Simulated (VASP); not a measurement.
# CsLiCr2Te2S3 (Cm) in VASP: further runs

CsLiCr2Te2S3 is run at these levels: PBE; tasks: single point.

All numbers are computed with VASP 6.6.1; they aren't measurements. Logs are shortened: lines on timing, memory, paths and dates and some standing lists are left out, and cuts for length are marked.

## (1) The cell of the first run

The structure is monoclinic, space group Cm (No. 8). The conventional cell has a = 6.843 Å, b = 10.361 Å, c = 7.978 Å, α = 90.00°, β = 111.21°, γ = 90.00°. Cs (site symmetry m) has 6 S at 3.58 to 4.55 Å and 2 Li at 4.01 to 4.44 Å and 6 Te at 4.15 to 4.36 Å and 6 Cr at 4.63 to 4.67 Å within 4.7 Å. Li (site symmetry m) has 3 S at 2.42 to 2.56 Å and 2 Te at 3.02 Å and 4 Cr at 3.10 to 3.27 Å within 3.3 Å. Cr (site symmetry 1) has 3 S at 2.20 to 2.25 Å and 1 Te at 2.51 Å within 2.9 Å. Te (site symmetry 1) has 1 Cr at 2.51 Å and 1 Li at 3.02 Å and 1 Te at 3.20 Å within 3.3 Å. S (site symmetry 1) has 2 Cr at 2.24 to 2.25 Å and 1 Li at 2.56 Å within 3.0 Å. S (site symmetry m) has 2 Cr at 2.20 Å and 1 Li at 2.42 Å within 2.9 Å.

## (2) Single point, PBE, collinear spin, ferromagnetic start

INCAR

```
SYSTEM = CsLiCr2Te2S3
  PREC = Accurate
  ENCUT = 520
  EDIFF = 1E-7
  ISMEAR = -1
  SIGMA = 0.05
  LREAL = .False.
  LASPH = .True.
  NELM = 150
  ALGO = Normal
  ISIF = 2
  LWAVE = .False.
  LCHARG = .True.
  ISPIN = 2
  MAGMOM = 0 0 3 3 0 0 0 0 0
  LORBIT = 11
  LMAXMIX = 4
  GGA = PE
  LVHAR = .True.
  NBANDS = 47
  KPAR = 2
```

KPOINTS

```
Automatic mesh
0
Gamma
  5 5 4
  0 0 0
```

POSCAR

```
CsLiCr2Te2S3
1.0
    3.4216200000     -5.1806900000      0.0078400000
    3.4216200000      5.1806900000      0.0078400000
   -2.9041100000      0.0000000000      7.4309300000
Cs Li Cr Te S
1 1 2 2 3
Direct
    0.0937400000      0.0937400000      0.0085300000
    0.5887500000      0.5887500000      0.5533600000
    0.0564600000      0.4675500000      0.5579000000
    0.4675500000      0.0564600000      0.5579000000
    0.5648600000      0.8735700000      0.2903500000
    0.8735700000      0.5648600000      0.2903500000
    0.8115100000      0.3969700000      0.7334700000
    0.3969700000      0.8115100000      0.7334700000
    0.2140400000      0.2140400000      0.4837100000
```

Potentials or basis: VASP PAW PBE potentials, release 64 (Cs_sv, Li_sv, Cr_pv, Te, S).

Started as:

```
$ cat potpaw_PBE.64/Cs_sv/POTCAR potpaw_PBE.64/Li_sv/POTCAR potpaw_PBE.64/Cr_pv/POTCAR potpaw_PBE.64/Te/POTCAR potpaw_PBE.64/S/POTCAR > POTCAR
$ mpirun -np 2 vasp_std > vasp.out
```

OUTCAR:

```text
SYSTEM = CsLiCr2Te2S3
   PREC = Accurate
   ENCUT = 520
   EDIFF = 1E-7
   ISMEAR = -1
   LREAL = .False.
   LASPH = .True.
   NELM = 150
   ISIF = 2
   ISPIN = 2
   LORBIT = 11
   GGA = PE

 ion  position               nearest neighbor table
   1  0.094  0.094  0.009-
   2  0.589  0.589  0.553-   9 2.42   8 2.56   7 2.56   6 3.02   5 3.02
   3  0.056  0.468  0.558-   9 2.20   7 2.24   8 2.25   6 2.51
   4  0.468  0.056  0.558-   9 2.20   8 2.24   7 2.25   5 2.51
   5  0.565  0.874  0.290-   4 2.51   2 3.02   6 3.20
   6  0.874  0.565  0.290-   3 2.51   2 3.02   5 3.20
   7  0.812  0.397  0.733-   3 2.24   4 2.25   2 2.56
   8  0.397  0.812  0.733-   4 2.24   3 2.25   2 2.56
   9  0.214  0.214  0.484-   3 2.20   4 2.20   2 2.42

  LATTYP: Found a base centered monoclinic cell.
 ALAT       =     6.8432579639
 B/A-ratio  =     1.5141004555
 C/A-ratio  =     1.1658564481
 COS(beta)  =    -0.3618680181

  Lattice vectors:

 A1 = (   3.4216200000,  -5.1806900000,   0.0078400000)
 A2 = (   3.4216200000,   5.1806900000,   0.0078400000)
 A3 = (  -2.9041100000,   0.0000000000,   7.4309300000)

Analysis of symmetry for initial positions (statically):
=====================================================================
 Subroutine PRICEL returns:
 Original cell was already a primitive cell.

 Routine SETGRP: Setting up the symmetry group for a
 base centered monoclinic supercell.

 Subroutine GETGRP returns: Found  2 space group operations
 (whereof  2 operations were pure point group operations)
 out of a pool of  4 trial point group operations.

The static configuration has the point symmetry C_1h.

Analysis of symmetry for dynamics (positions and initial velocities):
=====================================================================
 Subroutine PRICEL returns:
 Original cell was already a primitive cell.

 Routine SETGRP: Setting up the symmetry group for a
 base centered monoclinic supercell.

 Subroutine GETGRP returns: Found  2 space group operations
 (whereof  2 operations were pure point group operations)
 out of a pool of  4 trial point group operations.

The dynamic configuration has the point symmetry C_1h.

Analysis of structural, dynamic, and magnetic symmetry:
=====================================================================
 Subroutine PRICEL returns:
 Original cell was already a primitive cell.

 Routine SETGRP: Setting up the symmetry group for a
 base centered monoclinic supercell.

 Subroutine GETGRP returns: Found  2 space group operations
 (whereof  2 operations were pure point group operations)
 out of a pool of  4 trial point group operations.

The overall configuration has the point symmetry C_1h.

 Subroutine INISYM returns: Found  2 space group operations
 (whereof  2 operations are pure point group operations),
 and found     1 'primitive' translations

----------------------------------------------------------------------------------------

                                     Primitive cell

  volume of cell :     263.6825

  direct lattice vectors                    reciprocal lattice vectors
     3.421620000 -5.180690000  0.007840000     0.145998873 -0.096512241  0.057058374
     3.421620000  5.180690000  0.007840000     0.145998873  0.096512241  0.057058374
    -2.904110000  0.000000000  7.430930000    -0.000308072  0.000000000  0.134452259

  length of vectors
     6.208630587  6.208630587  7.978256423     0.184081345  0.184081345  0.134452612

  position of ions in fractional coordinates (direct lattice)
     0.093740000  0.093740000  0.008530000
     0.588750000  0.588750000  0.553360000
     0.056460000  0.467550000  0.557900000
     0.467550000  0.056460000  0.557900000
     0.564860000  0.873570000  0.290350000
     0.873570000  0.564860000  0.290350000
     0.811510000  0.396970000  0.733470000
     0.396970000  0.811510000  0.733470000
     0.214040000  0.214040000  0.483710000

[... 66 lines left out ...]
   number of dos      NEDOS =    301   number of ions     NIONS =      9
   total plane-waves  NPLWV = 138240
   dimension x,y,z NGX =    48 NGY =   48 NGZ =   60
   dimension x,y,z NGXF=    96 NGYF=   96 NGZF=  120
   ions per type =               1   1   2   2   3
   NGX,Y,Z   is equivalent  to a cutoff of  12.85, 12.85, 12.50 a.u.
   NGXF,Y,Z  is equivalent  to a cutoff of  25.71, 25.71, 25.00 a.u.
 SYSTEM =  CsLiCr2Te2S3
   PREC   = accura    normal or accurate (medium, high low for compatibility)
   ISTART =      0    job   : 0-new  1-cont  2-samecut
   ICHARG =      2    charge: 1-file 2-atom 10-const
   ISPIN  =      2    spin polarized calculation?
   LNONCOLLINEAR =      F non collinear calculations
   LSORBIT =      F    spin-orbit coupling
   LASPH  =      T    aspherical Exc in radial PAW
   ENCUT  =  520.0 eV  38.22 Ry    6.18 a.u.  11.54 11.54 14.83*2*pi/ulx,y,z
   NELM   =    150;   NELMIN=  2; NELMDL= -5     # of ELM steps
   EDIFF  = 0.1E-06   stopping-criterion for ELM
[... 21 lines left out ...]
  Fermi-wavevector in a.u.,A,eV,Ry     =   1.031721  1.949670 14.482705  1.064449
  Thomas-Fermi vector in A             =   2.165883
   LORBIT       =     11    0 simple, 1 ext, 2 COOP (PROOUT), +10 PAW based schemes
   GGA     = PE    functional components
   LHFCALC =     F    Hartree Fock is set to
   AEXX    =    0.0000 exact exchange contribution
   IVDW    =     0    specifies the selected vdW correction
   LEPSILON=     F    determine dielectric tensor
   LRPA    =     F    only Hartree local field effects (RPA)
 spin polarized calculation
  energy-cutoff  :      520.00
  volume of cell :      263.68
 maximum number of plane-waves:      7130
 NGX is ok and might be reduce to    48

 number of electron      66.0000014 magnetization       4.0118542

 Free energy of the ion-electron system (eV)
  ---------------------------------------------------
  ext. energy  EPLUGINS =         0.00000000
  ---------------------------------------------------
  free energy    TOTEN  =       -45.78817304 eV

  energy without entropy =      -45.76095584  energy(sigma->0) =      -45.77456444

 E-fermi :   3.1460     XC(G=0):  -8.3099

 val. band max:        3.1401957473   @ k =  -0.2000   0.2000   0.0000
 cond. band min:       3.1482846138   @ k =  -0.2000   0.4000   0.2500
 fundamental gap:      0.0080888664
 Fermi energy:         3.1460357547

 spin component 1

 k-point     1 :       0.0000    0.0000    0.0000
  band No.  band energies     occupation
      1     -42.8793      1.00000
      2     -41.1979      1.00000
      3     -41.1938      1.00000
      4     -41.1732      1.00000
      5     -41.1645      1.00000
      6     -41.0733      1.00000
[... 1141 lines left out ...]
     44       7.9576      0.00000
     45       8.0515      0.00000

 [... further k-points ...]

 spin component 2

 k-point     1 :       0.0000    0.0000    0.0000
  band No.  band energies     occupation
      1     -42.8775      1.00000
      2     -38.8823      1.00000
      3     -38.8815      1.00000
      4     -38.8483      1.00000
      5     -38.8474      1.00000
      6     -38.7989      1.00000
[... 1141 lines left out ...]
     44       8.0477      0.00000
     45       8.1253      0.00000

 [... further k-points ...]

 [bands above 45 left out]

------------------------ aborting loop because EDIFF is reached ----------------------------------------

  FORCE on cell =-STRESS in cart. coord.  units (eV):
  Direction    XX          YY          ZZ          XY          YZ          ZX
  --------------------------------------------------------------------------------------
  -------------------------------------------------------------------------------------
  Total       -0.0352836     -0.1047296      0.0136753      0.0000000      0.0000000     -0.0188543
  in kB       -0.2143888     -0.6363537      0.0830932      0.0000000      0.0000000     -0.1145616
  external PRESSURE =      -0.2558831 kB  Pullay stress =       0.0000000 kB

 VOLUME and BASIS-vectors are now :
 -----------------------------------------------------------------------------
  energy-cutoff  :      520.00
  volume of cell :      263.68
      direct lattice vectors                 reciprocal lattice vectors
     3.421620000 -5.180690000  0.007840000     0.145998873 -0.096512241  0.057058374
     3.421620000  5.180690000  0.007840000     0.145998873  0.096512241  0.057058374
    -2.904110000  0.000000000  7.430930000    -0.000308072  0.000000000  0.134452259

 POSITION                                       TOTAL-FORCE (eV/Angst)
 -----------------------------------------------------------------------------------
      0.61671      0.00000      0.06486         0.003271      0.000000     -0.001971
      2.42194      0.00000      4.12121        -0.004472      0.000000      0.004134
      0.17276      2.12973      4.14982         0.001196     -0.000846      0.001980
      0.17276     -2.12973      4.14982         0.001196      0.000846      0.001980
      4.07855      1.59933      2.16885         0.005170      0.009573     -0.005259
      4.07855     -1.59933      2.16885         0.005170     -0.009573     -0.005259
      2.00488     -2.14760      5.45984        -0.006969      0.006145      0.002855
      2.00488      2.14760      5.45984        -0.006969     -0.006145      0.002855
      0.05998      0.00000      3.59777         0.002408      0.000000     -0.001315
 -----------------------------------------------------------------------------------
    total drift:                                0.000157      0.000000     -0.000186

  FREE ENERGIE OF THE ION-ELECTRON SYSTEM (eV)
  ---------------------------------------------------
  free  energy   TOTEN  =       -45.7881730417 eV

  energy  without entropy=      -45.7609558359  energy(sigma->0) =      -45.77456444

 total charge

# of ion       s       p       d       tot
------------------------------------------
    1        1.831   4.704   0.024   6.559
    2        2.014   0.048   0.000   2.062
    3        0.333   6.280   4.178  10.791
    4        0.333   6.280   4.178  10.791
    5        1.391   1.959   0.027   3.376
    6        1.391   1.959   0.027   3.376
    7        1.340   2.390   0.000   3.731
    8        1.340   2.390   0.000   3.731
    9        1.342   2.413   0.000   3.755
--------------------------------------------------
tot         11.317  28.423   8.432  48.171

 magnetization (x)

# of ion       s       p       d       tot
------------------------------------------
    1       -0.000  -0.002   0.000  -0.001
    2        0.001  -0.000   0.000   0.000
    3        0.028   0.021   2.224   2.273
    4        0.028   0.021   2.224   2.273
    5       -0.007  -0.184   0.003  -0.188
    6       -0.007  -0.184   0.003  -0.188
    7       -0.003  -0.079   0.000  -0.082
    8       -0.003  -0.079   0.000  -0.082
    9        0.001  -0.084   0.000  -0.083
--------------------------------------------------
tot          0.038  -0.570   4.455   3.923
```

Wall time 10 min (2 MPI ranks of Intel Xeon Platinum 8488C (Sapphire Rapids), shared host); peak memory 0.9 GiB.

What came out:

```
Free energy                                           : -45.7882 eV
Largest force                                         : 0.012 eV/Å
Band gap on the k mesh                                : zero (filled and empty bands overlap)
Net moment                                            : 4.01 μB per cell
Site moments                                          : Cs -0.00; Li +0.00; Cr +2.27; Te -0.19; S -0.08 μB
Valence electrons inside the program's atomic spheres : Cs 6.56; Li 2.06; Cr 10.79; Te 3.38; S 3.73, 3.75 (each value once)
```

Forces on the atoms (eV/Å):
```
Cs   0.003  0.000 -0.002
Li  -0.004  0.000  0.004
Cr   0.001 -0.001  0.002
Cr   0.001  0.001  0.002
Te   0.005  0.010 -0.005
Te   0.005 -0.010 -0.005
S   -0.007  0.006  0.003
S   -0.007 -0.006  0.003
S    0.002  0.000 -0.001
```

Caveat: the cutoff is under 1.25 times the usual one of these potentials, so pressure, stress and relaxed cells hold a basis-set (Pulay) error; spin-orbit coupling is left out, which moves the levels of the heavy elements; the run started ferromagnetic, and an antiferromagnetic order may lie lower in energy.

## (3) Single point, PBE, collinear spin, ferromagnetic start

INCAR

```
  ALGO = Normal
  EDIFF = 1E-6
  ENCUT = 520
  GGA = PE
  ISIF = 2
  ISMEAR = -1
  ISPIN = 2
  LASPH = T
  LCHARG = F
  LMAXMIX = 4
  LORBIT = 11
  LREAL = F
  LWAVE = F
  MAGMOM = 0 0 3 3 0 0 0 0 0
  NBANDS = 47
  NELM = 150
  PREC = Accurate
  SIGMA = 0.05
```

KPOINTS

```
k-points
0
Gamma
  3 3 2
```

POSCAR is that of step 2.

Potentials or basis: VASP PAW PBE potentials, release 64 (Cs_sv, Li_sv, Cr_pv, Te, S).

Started as:

```
$ cat potpaw_PBE.64/Cs_sv/POTCAR potpaw_PBE.64/Li_sv/POTCAR potpaw_PBE.64/Cr_pv/POTCAR potpaw_PBE.64/Te/POTCAR potpaw_PBE.64/S/POTCAR > POTCAR
$ mpirun -np 1 vasp_std > vasp.out
```

Run time: 6.1 min. Hardware: 1 thread of AMD EPYC 7R43 (Zen 3), shared host; peak memory 0.51 GiB.

Results (log left out):

* Free energy: -45.7874 eV
* Largest force: 0.043 eV/Å
* Band gap on the k mesh: zero (filled and empty bands overlap)
* Net moment: 4.01 μB per cell
* Site moments: Cs -0.00; Li +0.00; Cr +2.27; Te -0.19; S -0.08 μB
* Valence electrons inside the program's atomic spheres: Cs 6.56; Li 2.06; Cr 10.79; Te 3.38; S 3.73, 3.75 (each value once)

Forces on the atoms (eV/Å):
```
Cs   0.003  0.000 -0.003
Li  -0.001  0.000  0.003
Cr   0.023 -0.025  0.008
Cr   0.023  0.025  0.008
Te  -0.018 -0.033 -0.020
Te  -0.018  0.033 -0.020
S   -0.002 -0.006  0.017
S   -0.002  0.006  0.017
S   -0.007  0.000 -0.010
```

Levels at points of the mesh, in eV from the Fermi level:
Spin up:
| k point | band 31 | band 32 | band 33 | band 34 | band 35 | band 36 | band 37 | band 38 | band 39 | band 40 |
| --- | --- | --- | --- | --- | --- | --- | --- | --- | --- | --- |
| (0.00, 0.00, 0.00) | -1.16 | -1.09 | -0.78 | -0.40 | -0.37 | -0.22 | 0.23 | 0.75 | 1.07 | 1.66 |
| (0.00, 0.00, 0.50) | -1.19 | -1.09 | -0.78 | -0.40 | -0.35 | -0.14 | 0.14 | 0.65 | 0.67 | 1.65 |
Spin down:
| k point | band 28 | band 29 | band 30 | band 31 | band 32 | band 33 | band 34 | band 35 |
| --- | --- | --- | --- | --- | --- | --- | --- | --- |
| (0.00, 0.00, 0.00) | -1.95 | -1.71 | -0.70 | -0.58 | 0.69 | 0.86 | 1.05 | 1.09 |
| (0.00, 0.00, 0.50) | -2.17 | -1.69 | -0.67 | -0.62 | 0.71 | 0.82 | 1.11 | 1.19 |

Caveat: the k points lie up to 0.42 Å⁻¹ apart; the cutoff is under 1.25 times the usual one of these potentials, so pressure, stress and relaxed cells hold a basis-set (Pulay) error; spin-orbit coupling is left out, which moves the levels of the heavy elements; the run started ferromagnetic, and an antiferromagnetic order may lie lower in energy. With open d or f shells a metallic result of PBE can be an artefact of self-interaction; +U or a hybrid may open a gap.

## (4) Single point, PBE, collinear spin, ferromagnetic start (28.13 Å³/atom)

This run uses another cell than the first one, of 28.13 Å³/atom.

INCAR

```
PREC     = Accurate       # precision mode
ENCUT    = 520            # plane-wave cutoff, eV
EDIFF    = 1E-6           # SCF threshold, eV
ISMEAR   = -1             # smearing method
SIGMA    = 0.05           # smearing width, eV
LREAL    = F              # projectors in reciprocal space
LASPH    = T              # aspherical terms in the spheres
NELM     = 150            # most SCF steps
ALGO     = Normal         # electronic algorithm
ISIF     = 2              # what is computed and relaxed
LWAVE    = F              # write WAVECAR
LCHARG   = F              # write CHGCAR
ISPIN    = 2              # spin polarisation
MAGMOM   = 0 0 3 3 0 0 0 0 0 # initial moments
LORBIT   = 11             # projections on sites
LMAXMIX  = 4              # l up to which the mixer works
GGA      = PE             # functional
NBANDS   = 47             # bands
```

KPOINTS

```
Automatic mesh
0
Gamma
  4 4 3
```

Edit POSCAR of step 3 so:

```diff
@@ -2,5 +2,5 @@
 1.0
-    3.4216200000     -5.1806900000      0.0078400000
-    3.4216200000      5.1806900000      0.0078400000
-   -2.9041100000      0.0000000000      7.4309300000
+    3.3753762231     -5.1106720925      0.0077340411
+    3.3753762231      5.1106720925      0.0077340411
+   -2.8648604589      0.0000000000      7.3304997158
 Cs Li Cr Te S
```

Started as:

```
$ cat potpaw_PBE.64/Cs_sv/POTCAR potpaw_PBE.64/Li_sv/POTCAR potpaw_PBE.64/Cr_pv/POTCAR potpaw_PBE.64/Te/POTCAR potpaw_PBE.64/S/POTCAR > POTCAR
$ mpirun -np 1 vasp_std > vasp.out
```

Wall time 11 min (1 thread of Intel Xeon (Emerald Rapids), shared host); peak memory 0.67 GiB.

Results (log left out):

- Free energy: -45.7329 eV
- Largest force: 0.395 eV/Å
- Band gap on the k mesh: zero (filled and empty bands overlap)
- Net moment: 4.01 μB per cell
- Site moments: Cs -0.00; Li +0.00; Cr +2.19; Te -0.16; S -0.07 μB
- Valence electrons inside the program's atomic spheres: Cs 6.56; Li 2.07; Cr 10.87; Te 3.39; S 3.74, 3.77 (each value once)

Forces on the atoms (eV/Å):
```
Cs   0.009  0.000 -0.021
Li   0.055  0.000  0.004
Cr  -0.090  0.039 -0.005
Cr  -0.090 -0.039 -0.005
Te   0.073 -0.117 -0.297
Te   0.073  0.117 -0.297
S    0.014  0.104  0.381
S    0.014 -0.104  0.381
S   -0.057  0.000 -0.141
```

Levels at points of the mesh, in eV from the Fermi level:
Spin up:
```tsv
k point	band 31	band 32	band 33	band 34	band 35	band 36	band 37	band 38	band 39	band 40
(0.00, 0.00, 0.00)	-1.18	-1.10	-0.78	-0.42	-0.42	-0.20	0.22	0.80	1.13	1.77
(0.50, 0.00, 0.00)	-1.33	-1.03	-0.84	-0.26	-0.03	0.30	0.53	0.85	0.94	1.27
(0.50, 0.50, 0.00)	-0.92	-0.74	-0.64	-0.47	-0.02	0.49	0.64	0.94	1.04	1.14
```
Spin down:
| k point | band 27 | band 28 | band 29 | band 30 | band 31 | band 32 | band 33 | band 34 | band 35 | band 36 |
| --- | --- | --- | --- | --- | --- | --- | --- | --- | --- | --- |
| (0.00, 0.00, 0.00) | -2.32 | -2.06 | -1.79 | -0.80 | -0.62 | 0.58 | 0.78 | 0.99 | 1.02 | 1.48 |
| (0.50, 0.00, 0.00) | -2.33 | -1.77 | -1.51 | -1.12 | -0.25 | 0.57 | 0.73 | 1.03 | 1.32 | 1.44 |
| (0.50, 0.50, 0.00) | -2.28 | -1.90 | -1.49 | -0.83 | -0.24 | 0.76 | 0.88 | 1.12 | 1.32 | 1.36 |

Caveat: the cutoff is under 1.25 times the usual one of these potentials, so pressure, stress and relaxed cells hold a basis-set (Pulay) error; spin-orbit coupling is left out, which moves the levels of the heavy elements; the run started ferromagnetic, and an antiferromagnetic order may lie lower in energy. With open d or f shells a metallic result of PBE can be an artefact of self-interaction; +U or a hybrid may open a gap.

## (5) The runs side by side

| cell | k mesh | gap on the mesh (eV) | moment (μB) | largest force (eV/Å) |
| --- | --- | --- | --- | --- |
| a = 6.209, b = 6.209, c = 7.978 Å, angles 101.5, 101.5, 113.1°, 9 atoms | 5 × 5 × 4 | none | 4.01 | 0.01 |
| a = 6.209, b = 6.209, c = 7.978 Å, angles 101.5, 101.5, 113.1°, 9 atoms | 3 × 3 × 2 | none | 4.01 | 0.04 |
| a = 6.125, b = 6.125, c = 7.870 Å, angles 101.5, 101.5, 113.1°, 9 atoms | 4 × 4 × 3 | none | 4.01 | 0.40 |

Alike in all rows: task single point; level PBE; potentials or basis VASP PAW PBE potentials, release 64 (Cs_sv, Li_sv, Cr_pv, Te, S); spin collinear, ferromagnetic start; cutoff (eV) 520; smearing fermi-dirac 0.05 eV.

Caveats: some runs use coarse meshes; the cutoff is under 1.25 times the usual one of these potentials, so pressure, stress and relaxed cells hold a basis-set (Pulay) error; spin-orbit coupling is left out, which moves the levels of the heavy elements; the run started ferromagnetic, and an antiferromagnetic order may lie lower in energy.

Absolute energies hang on the potentials; compare differences alone.

The gap in the log of VASP goes by the Fermi energy; the results here count the filled bands.